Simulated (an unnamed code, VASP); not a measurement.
**MgZr2O3: VASP beside the unnamed code**

```
CELL_PARAMETERS angstrom
5.31831 0.00000 0.00000
-2.65915 4.60579 0.00000
0.00000 0.00000 3.13421
ATOMIC_POSITIONS crystal
Mg 0.00000 0.00000 0.00000
Zr 0.33333 0.66667 0.50000
Zr 0.66667 0.33333 0.50000
O 0.40014 0.00000 0.00000
O 0.00000 0.40014 0.00000
O 0.59986 0.59986 0.00000
```

Alike in both runs: task single point; functional PBE; k mesh 6 × 6 × 6; occupations gaussian, width 0.1 eV; collinear spin.

```csv
,VASP,unnamed code
version,VASP 6.6.1,unnamed code
potentials or method,"VASP PAW PBE potentials, release 64 (Mg, Zr_sv, O)","scalar-relativistic, plane waves, PAW"
plane-wave cutoff (eV),600,420
valence electrons in the cell,44,52
```

The unnamed code gave:

| Quantity | Value |
| --- | --- |
| gap on the k mesh at the Fermi level (eV) | none |
| pressure (GPa) | 0.5 |
| traceless stress, the component that is largest in VASP (GPa) | -0.36 |
| rms of the force components (eV/Å) | 0.026 |
| net moment per atom (μB) | 0.16 |
| size of the moment on the site where the two differ most (μB) | 0.15 |

Problem. Estimate VASP's values.

Solution. gap on the k mesh at the Fermi level (eV): none; pressure (GPa): 0.5; traceless stress, the component that is largest in VASP (GPa): -0.23; rms of the force components (eV/Å): 0.017; net moment per atom (μB): 0.16; size of the moment on the site where the two differ most (μB): 0.24.

Site moments also hang on the region over which each program counts them. Atom by atom the forces differ by 0.009 eV/Å (rms over components). A gap of «none» marks a metal or a gap that the smearing closes. VASP's potentials hold 44 valence electrons a cell and the unnamed code's 52, so a difference there can come from the potentials and not from the codes.

How long it took:

- unnamed code: 26 s of wall time on 1 thread of an Intel Xeon at 2.7 GHz, started by `dft run input.yaml --threads 1 --pin off --max-ram 2560MiB --backend cpu --events-out ev --progress --plain --runs-dir out`.

Each time is that of a single run on a shared host, so it is rough. A time includes anything else that the run computed. The unnamed code was a development build. These times show the scale of the cost.
